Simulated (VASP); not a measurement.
# PtF2 (P6/mmm) in VASP: a series of runs

Runs on PtF2. Level: PBE. Tasks: single point.

Program: VASP 6.6.1. These are calculated values, not measurements. Logs are shortened: lines on timing, memory, paths and dates and some standing lists are left out, and cuts for length are marked.

### Step 1. The cell of the first run

Symmetry: P6/mmm, No. 191, hexagonal system. Conventional cell: a = 4.061 Å, b = 4.061 Å, c = 2.463 Å, α = 90.00°, β = 90.00°, γ = 120.00°. Within 3.3 Å of Pt (site symmetry 6/mmm) lie 2 Pt at 2.46 Å and 12 F at 2.65 Å. F (site symmetry -6m2) has 5 F at 2.34 to 2.46 Å and 6 Pt at 2.65 Å within 3.1 Å.

The cell was generated, and may not be a known phase.

### Step 2. Single point, PBE

The input, INCAR:

```
SYSTEM = PtF2
PREC = Accurate ; ENCUT = 600
EDIFF = 1E-6 ; ISMEAR = 0
SIGMA = 0.15 ; LREAL = .FALSE.
LASPH = .TRUE. ; NELM = 120
ALGO = Normal ; ISIF = 2
LWAVE = .FALSE. ; LCHARG = .FALSE.
GGA = PE ; NBANDS = 19
GGA_COMPAT = .FALSE.
```

The input, KPOINTS:

```
Automatic mesh
0
G
  5 5 4
  0 0 0
```

The input, POSCAR:

```
PtF2
1.0
    4.0607142541      0.0000000000      0.0000000000
   -2.0303571270      3.5166817015      0.0000000000
    0.0000000000      0.0000000000      2.4632838188
Pt F
1 2
Direct
    0.0000000000      0.0000000000      0.0000000000
    0.3333333333      0.6666666667      0.5000000000
    0.6666666667      0.3333333333      0.5000000000
```

Potentials or basis: VASP PAW PBE potentials, release 64 (Pt, F).

Run with:

```console
> cat potpaw_PBE.64/Pt/POTCAR potpaw_PBE.64/F/POTCAR > POTCAR
> mpirun -np 1 vasp_std > vasp.out
```

OUTCAR:

```text
SYSTEM = PtF2
   PREC = Accurate
   ENCUT = 600
   EDIFF = 1E-6
   ISMEAR = 0
   LREAL = .FALSE.
   LASPH = .TRUE.
   NELM = 120
   ISIF = 2
   GGA = PE

 ion  position               nearest neighbor table
   1  0.000  0.000  0.000-   2 2.65   3 2.65   2 2.65   3 2.65   2 2.65   2 2.65   3 2.65   3 2.65
                             3 2.65   3 2.65   2 2.65   2 2.65
   2  0.333  0.667  0.500-   1 2.65   1 2.65   1 2.65   1 2.65   1 2.65   1 2.65
   3  0.667  0.333  0.500-   1 2.65   1 2.65   1 2.65   1 2.65   1 2.65   1 2.65

  LATTYP: Found a hexagonal cell.
 ALAT       =     4.0607142541
 C/A-ratio  =     0.6066134342

  Lattice vectors:

 A1 = (   4.0607142541,   0.0000000000,   0.0000000000)
 A2 = (  -2.0303571270,   3.5166817015,   0.0000000000)
 A3 = (   0.0000000000,   0.0000000000,   2.4632838188)

Analysis of symmetry for initial positions (statically):
=====================================================================
 Subroutine PRICEL returns:
 Original cell was already a primitive cell.

 Routine SETGRP: Setting up the symmetry group for a
 hexagonal supercell.

 Subroutine GETGRP returns: Found 24 space group operations
 (whereof 24 operations were pure point group operations)
 out of a pool of 24 trial point group operations.

The static configuration has the point symmetry D_6h.

Analysis of symmetry for dynamics (positions and initial velocities):
=====================================================================
 Subroutine PRICEL returns:
 Original cell was already a primitive cell.

 Routine SETGRP: Setting up the symmetry group for a
 hexagonal supercell.

 Subroutine GETGRP returns: Found 24 space group operations
 (whereof 24 operations were pure point group operations)
 out of a pool of 24 trial point group operations.

The dynamic configuration has the point symmetry D_6h.

 Subroutine INISYM returns: Found 24 space group operations
 (whereof 24 operations are pure point group operations),
 and found     1 'primitive' translations

----------------------------------------------------------------------------------------

                                     Primitive cell

  volume of cell :      35.1763

  direct lattice vectors                    reciprocal lattice vectors
     4.060714254  0.000000000  0.000000000     0.246262095  0.142179487  0.000000000
    -2.030357127  3.516681702  0.000000000     0.000000000  0.284358974  0.000000000
     0.000000000  0.000000000  2.463283819     0.000000000  0.000000000  0.405962152

  length of vectors
     4.060714254  4.060714254  2.463283819     0.284358974  0.284358974  0.405962152

  position of ions in fractional coordinates (direct lattice)
     0.000000000  0.000000000  0.000000000
     0.333333333  0.666666667  0.500000000
     0.666666667  0.333333333  0.500000000

  ion indices of the primitive-cell ions
   primitive index   ion index
                 1           1
                 2           2
                 3           3

----------------------------------------------------------------------------------------

 KPOINTS: Automatic mesh

Automatic generation of k-mesh.
 Grid dimensions read from file:
 generate k-points for:    5    5    4

 Generating k-lattice:

  Cartesian coordinates                     Fractional coordinates (reciprocal lattice)
     0.049252419  0.028435897  0.000000000     0.200000000  0.000000000  0.000000000
     0.000000000  0.056871795  0.000000000     0.000000000  0.200000000  0.000000000
     0.000000000  0.000000000  0.101490538     0.000000000  0.000000000  0.250000000

  Length of vectors
     0.056871795  0.056871795  0.101490538

  Shift w.r.t. Gamma in fractional coordinates (k-lattice)
     0.000000000  0.000000000  0.000000000

 Subroutine IBZKPT returns following result:
 ===========================================

 Found     15 irreducible k-points:

 Following reciprocal coordinates:
            Coordinates               Weight
  0.000000  0.000000  0.000000      1.000000
  0.200000  0.000000  0.000000      6.000000
  0.400000 -0.000000  0.000000      6.000000
  0.200000  0.200000  0.000000      6.000000
  0.400000  0.200000  0.000000      6.000000
  0.000000  0.000000  0.250000      2.000000
  0.200000  0.000000  0.250000     12.000000
  0.400000 -0.000000  0.250000     12.000000
  0.200000  0.200000  0.250000     12.000000
  0.400000  0.200000  0.250000     12.000000
  0.000000  0.000000  0.500000      1.000000
  0.200000  0.000000  0.500000      6.000000
  0.400000 -0.000000  0.500000      6.000000
  0.200000  0.200000  0.500000      6.000000
  0.400000  0.200000  0.500000      6.000000
   k-points           NKPTS =     15   k-points in BZ     NKDIM =     15   number of bands    NBANDS=     19
   number of dos      NEDOS =    301   number of ions     NIONS =      3
   total plane-waves  NPLWV =  20480
   dimension x,y,z NGX =    32 NGY =   32 NGZ =   20
   dimension x,y,z NGXF=    64 NGYF=   64 NGZF=   40
   ions per type =               1   2
   NGX,Y,Z   is equivalent  to a cutoff of  13.10, 13.10, 13.50 a.u.
   NGXF,Y,Z  is equivalent  to a cutoff of  26.20, 26.20, 27.00 a.u.
 SYSTEM =  PtF2
   PREC   = accura    normal or accurate (medium, high low for compatibility)
   ISTART =      0    job   : 0-new  1-cont  2-samecut
   ICHARG =      2    charge: 1-file 2-atom 10-const
   ISPIN  =      1    spin polarized calculation?
   LNONCOLLINEAR =      F non collinear calculations
   LSORBIT =      F    spin-orbit coupling
   LASPH  =      T    aspherical Exc in radial PAW
   ENCUT  =  600.0 eV  44.10 Ry    6.64 a.u.   8.11  8.11  4.92*2*pi/ulx,y,z
   NELM   =    120;   NELMIN=  2; NELMDL= -5     # of ELM steps
   EDIFF  = 0.1E-05   stopping-criterion for ELM
   LREAL  =      F    real-space projection
   EDIFFG = 0.1E-04   stopping-criterion for IOM
   NSW    =      0    number of steps for IOM
   IBRION =     -1    ionic relax: 0-MD 1-quasi-New 2-CG
   NFREE  =      0    steps in history (QN), initial steepest desc. (CG)
   ISIF   =      2    stress and relaxation
   ISYM   =      2    0-nonsym 1-usesym 2-fastsym
   POTIM  = 0.5000    time-step for ionic-motion
   TEBEG  =    0.0;   TEEND  =   0.0 temperature during run
   PSTRESS=    0.0 pullay stress
   NELECT =      24.0000    total number of electrons
   NUPDOWN=      -1.0000    fix difference up-down
   EMIN   =  10.00;   EMAX   =-10.00  energy-range for DOS
   EFERMI =   0.00;   METHOD = LEGACY
   ISMEAR =     0;   SIGMA  =   0.15  broadening in eV -4-tet -1-fermi 0-gaus
   EFERMI_NEDOS =   21; number of points for ismear=-14 and -15
   IALGO  =     38    algorithm
   IMIX   =      4    mixing-type and parameters
     AMIX     =   0.40;   BMIX     =  1.00
     AMIX_MAG =   1.60;   BMIX_MAG =  1.00
  volume/ion in A,a.u.               =      11.73        79.13
  Fermi-wavevector in a.u.,A,eV,Ry     =   1.441214  2.723500 28.260647  2.077099
  Thomas-Fermi vector in A             =   2.559872
   LORBIT       =      0    0 simple, 1 ext, 2 COOP (PROOUT), +10 PAW based schemes
   GGA     = PE    functional components
   LHFCALC =     F    Hartree Fock is set to
   AEXX    =    0.0000 exact exchange contribution
   IVDW    =     0    specifies the selected vdW correction
   LEPSILON=     F    determine dielectric tensor
   LRPA    =     F    only Hartree local field effects (RPA)
 non-spin polarized calculation
 Gauss-broadening in eV      SIGMA  =   0.15
  energy-cutoff  :      600.00
  volume of cell :       35.18
 maximum number of plane-waves:      1188
   NGX = 17   NGY = 17   NGZ =  9

 number of electron      23.9999990 magnetization

 Free energy of the ion-electron system (eV)
  ---------------------------------------------------
  ext. energy  EPLUGINS =         0.00000000
  ---------------------------------------------------
  free energy    TOTEN  =        -9.37553071 eV

  energy without entropy =       -9.31403688  energy(sigma->0) =       -9.34478380

 E-fermi :   3.6484     XC(G=0): -11.6760

 val. band max:        3.6332518534   @ k =   0.2000   0.2000   0.2500
 cond. band min:       3.6614478301   @ k =   0.4000  -0.0000   0.2500
 fundamental gap:      0.0281959768
 Fermi energy:         3.6484163348

 k-point     1 :       0.0000    0.0000    0.0000
  band No.  band energies     occupation
      1     -18.3742      2.00000
      2     -16.9591      2.00000
      3      -2.5813      2.00000
      4      -1.3782      2.00000
      5      -1.3782      2.00000
      6       1.6290      2.00000
[... 11 lines left out ...]
     18      23.3659      0.00000
     19      23.3659      0.00000

 k-point     2 :       0.2000    0.0000    0.0000
  band No.  band energies     occupation
      1     -18.2488      2.00000
      2     -17.0894      2.00000
      3      -2.7184      2.00000
      4      -1.2356      2.00000
      5      -0.9822      2.00000
      6       0.7045      2.00000
[... 11 lines left out ...]
     18      22.0856      0.00000
     19      22.8337      0.00000

 k-point     3 :       0.4000   -0.0000    0.0000
  band No.  band energies     occupation
      1     -17.9595      2.00000
      2     -17.3822      2.00000
      3      -3.0438      2.00000
      4      -0.9480      2.00000
      5      -0.7177      2.00000
      6       1.0071      2.00000
[... 11 lines left out ...]
     18      22.0950      0.00000
     19      22.2767      0.00000

 k-point     4 :       0.2000    0.2000    0.0000
  band No.  band energies     occupation
      1     -18.0354      2.00000
      2     -17.3050      2.00000
      3      -3.0294      2.00000
      4      -1.1727      2.00000
      5      -0.2671      2.00000
      6       0.3324      2.00000
[... 11 lines left out ...]
     18      22.1985      0.00000
     19      22.2249      0.00000

 k-point     5 :       0.4000    0.2000    0.0000
  band No.  band energies     occupation
      1     -17.7979      2.00000
      2     -17.5411      2.00000
      3      -3.2829      2.00000
      4      -1.1750      2.00000
      5       0.0019      2.00000
      6       0.6078      2.00000
[... 11 lines left out ...]
     18      21.9060      0.00000
     19      22.2519      0.00000

 k-point     6 :       0.0000    0.0000    0.2500
  band No.  band energies     occupation
      1     -18.0196      2.00000
      2     -16.7183      2.00000
      3      -0.6502      2.00000
      4      -0.6502      2.00000
      5      -0.3464      2.00000
      6       0.3737      2.00000
[... 11 lines left out ...]
     18      22.8446      0.00000
     19      22.8446      0.00000

 k-point     7 :       0.2000    0.0000    0.2500
  band No.  band energies     occupation
      1     -17.9138      2.00000
      2     -16.8374      2.00000
      3      -0.8844      2.00000
      4      -0.7999      2.00000
      5      -0.0865      2.00000
      6       0.4554      2.00000
[... 11 lines left out ...]
     18      22.6167      0.00000
     19      22.8737      0.00000

 k-point     8 :       0.4000   -0.0000    0.2500
  band No.  band energies     occupation
      1     -17.6655      2.00000
      2     -17.1061      2.00000
      3      -1.1321      2.00000
      4      -0.9171      2.00000
      5       0.3356      2.00000
      6       0.8023      2.00000
[... 11 lines left out ...]
     18      22.7410      0.00000
     19      23.0324      0.00000

 k-point     9 :       0.2000    0.2000    0.2500
  band No.  band energies     occupation
      1     -17.7289      2.00000
      2     -17.0386      2.00000
      3      -1.3005      2.00000
      4      -0.5747      2.00000
      5       0.2484      2.00000
      6       0.5515      2.00000
[... 11 lines left out ...]
     18      22.9810      0.00000
     19      23.0384      0.00000

 k-point    10 :       0.4000    0.2000    0.2500
  band No.  band energies     occupation
      1     -17.5167      2.00000
      2     -17.2601      2.00000
      3      -1.4679      2.00000
      4      -0.4178      2.00000
      5       0.3255      2.00000
      6       0.6046      2.00000
[... 11 lines left out ...]
     18      23.6358      0.00000
     19      23.8324      0.00000

 k-point    11 :       0.0000    0.0000    0.5000
  band No.  band energies     occupation
      1     -17.6328      2.00000
      2     -16.4618      2.00000
      3      -1.8366      2.00000
      4      -0.8472      2.00000
      5      -0.8472      2.00000
      6       0.4926      2.00000
[... 11 lines left out ...]
     18      22.1091      0.00000
     19      22.1091      0.00000

 k-point    12 :       0.2000    0.0000    0.5000
  band No.  band energies     occupation
      1     -17.5500      2.00000
      2     -16.5681      2.00000
      3      -1.5209      2.00000
      4      -1.2795      2.00000
      5      -1.0028      2.00000
      6       0.2970      2.00000
[... 11 lines left out ...]
     18      23.8811      0.00000
     19      24.0831      0.00000

 k-point    13 :       0.4000   -0.0000    0.5000
  band No.  band energies     occupation
      1     -17.3486      2.00000
      2     -16.8090      2.00000
      3      -1.7001      2.00000
      4      -0.8370      2.00000
      5      -0.5703      2.00000
      6      -0.2937      2.00000
[... 11 lines left out ...]
     18      23.3406      0.00000
     19      24.2426      0.00000

 k-point    14 :       0.2000    0.2000    0.5000
  band No.  band energies     occupation
      1     -17.3976      2.00000
      2     -16.7528      2.00000
      3      -1.3211      2.00000
      4      -1.1223      2.00000
      5      -1.0166      2.00000
      6      -0.1599      2.00000
[... 11 lines left out ...]
     18      23.6723      0.00000
     19      24.1310      0.00000

 k-point    15 :       0.4000    0.2000    0.5000
  band No.  band energies     occupation
      1     -17.2138      2.00000
      2     -16.9577      2.00000
      3      -1.3945      2.00000
      4      -0.5443      2.00000
      5      -0.5230      2.00000
      6      -0.5006      2.00000
[... 11 lines left out ...]
     18      23.3609      0.00000
     19      23.6575      0.00000

------------------------ aborting loop because EDIFF is reached ----------------------------------------

  FORCE on cell =-STRESS in cart. coord.  units (eV):
  Direction    XX          YY          ZZ          XY          YZ          ZX
  --------------------------------------------------------------------------------------
  -------------------------------------------------------------------------------------
  Total       -0.0327436     -0.0327436      0.0373669     -0.0000000      0.0000000      0.0000000
  in kB       -1.4913742     -1.4913742      1.7019541     -0.0000000      0.0000000      0.0000000
  external PRESSURE =      -0.4269315 kB  Pullay stress =       0.0000000 kB

 VOLUME and BASIS-vectors are now :
 -----------------------------------------------------------------------------
  energy-cutoff  :      600.00
  volume of cell :       35.18
      direct lattice vectors                 reciprocal lattice vectors
     4.060714254  0.000000000  0.000000000     0.246262095  0.142179487  0.000000000
    -2.030357127  3.516681702  0.000000000     0.000000000  0.284358974  0.000000000
     0.000000000  0.000000000  2.463283819     0.000000000  0.000000000  0.405962152

 POSITION                                       TOTAL-FORCE (eV/Angst)
 -----------------------------------------------------------------------------------
      0.00000      0.00000      0.00000         0.000000      0.000000      0.000000
     -0.00000      2.34445      1.23164         0.000000     -0.000000     -0.000000
      2.03036      1.17223      1.23164        -0.000000      0.000000      0.000000
 -----------------------------------------------------------------------------------
    total drift:                               -0.000000      0.000000      0.000000

  FREE ENERGIE OF THE ION-ELECTRON SYSTEM (eV)
  ---------------------------------------------------
  free  energy   TOTEN  =        -9.3755307090 eV

  energy  without entropy=       -9.3140368822  energy(sigma->0) =       -9.34478380
```

It took 11 s on 1 thread of Intel Xeon Platinum 8375C at 2.90GHz (Ice Lake), shared host; peak memory 0.16 GiB.

What came out:

```
Free energy            : -9.3755 eV
Pressure               : 0.0 GPa
Band gap on the k mesh : zero (bands 12 and 13 overlap by 0.51 eV)
```

Levels at points of the mesh, in eV from the Fermi level:
```csv
k point,band 8,band 9,band 10,band 11,band 12,band 13,band 14,band 15,band 16,band 17
"(0.00, 0.00, 0.00)",-1.19,-0.53,-0.16,0.05,0.05,0.10,0.10,10.44,10.44,18.13
"(0.00, 0.00, 0.50)",-2.85,-1.19,-1.19,-0.13,-0.13,1.22,6.21,9.53,14.84,14.84
```

Caveat: the k points lie up to 0.64 Å⁻¹ apart, too coarse for converged energies and pressures of a metal; spin-orbit coupling is left out, which moves the levels of the heavy elements.

### Step 3. Single point, PBE

This run uses another cell than the first one, of 15.69 Å³/atom.

The input, INCAR:

```
SYSTEM = PtF2
ALGO = Normal
EDIFF = 1E-6
ENCUT = 600
GGA = PE
GGA_COMPAT = .FALSE.
ISIF = 2
ISMEAR = 0
LASPH = .TRUE.
LCHARG = .TRUE.
LELF = .TRUE.
LREAL = .FALSE.
LVHAR = .TRUE.
LWAVE = .FALSE.
NBANDS = 19
NELM = 120
PREC = Accurate
SIGMA = 0.1
```

The input, KPOINTS:

```
k-points
0
G
  6 6 4
  0 0 0
```

The input, POSCAR:

```
PtF2
1.0
    2.7724343118      0.0000000000      0.0000000000
   -1.3862171559      2.4009985443      0.0000000000
    0.0000000000      0.0000000000      7.0691555570
Pt F
1 2
Direct
    0.0000000000      0.0000000000      0.0000000000
    0.0000000000      0.0000000000      0.7326380550
    0.0000000000      0.0000000000      0.2673619450
```

Potentials or basis: VASP PAW PBE potentials, release 64 (Pt, F).

Run with:

```console
> cat potpaw_PBE.64/Pt/POTCAR potpaw_PBE.64/F/POTCAR > POTCAR
> mpirun -np 1 vasp_std > vasp.out
```

It took 18 s on 1 thread of Intel Xeon Platinum 8375C at 2.90GHz (Ice Lake), shared host; peak memory 0.19 GiB.

The run converged. Its results:

| Quantity | Value |
| --- | --- |
| Free energy | -12.2939 eV |
| Pressure | 0.6 GPa |
| Largest force | 0.233 eV/Å |
| Band gap on the k mesh | zero (bands 12 and 13 overlap by 0.30 eV) |

Forces in eV/Å, atoms in the order of the input:
```
Pt   0.000  0.000  0.000
F    0.000  0.000 -0.233
F    0.000  0.000  0.233
```

Stress tensor (GPa, compression positive):
```
-0.44  0.00  0.00
 0.00 -0.44  0.00
 0.00  0.00  2.60
```

Levels at points of the mesh, in eV from the Fermi level:
```
           k point  band 10  band 11  band 12  band 13  band 14  band 15
(0.00, 0.00, 0.00)    -1.69    -1.69     0.29     0.29     4.29     6.84
(0.50, 0.00, 0.00)    -1.22    -0.04     0.17     2.29     3.48     8.93
(0.00, 0.00, 0.50)    -1.68    -1.68     0.28     0.28     4.77     6.46
(0.50, 0.00, 0.50)    -1.27    -0.05     0.17     2.37     3.50     9.08
```

Caveat: the k points lie up to 0.44 Å⁻¹ apart; spin-orbit coupling is left out, which moves the levels of the heavy elements.

The gap in the log of VASP goes by the Fermi energy; the results here count the filled bands.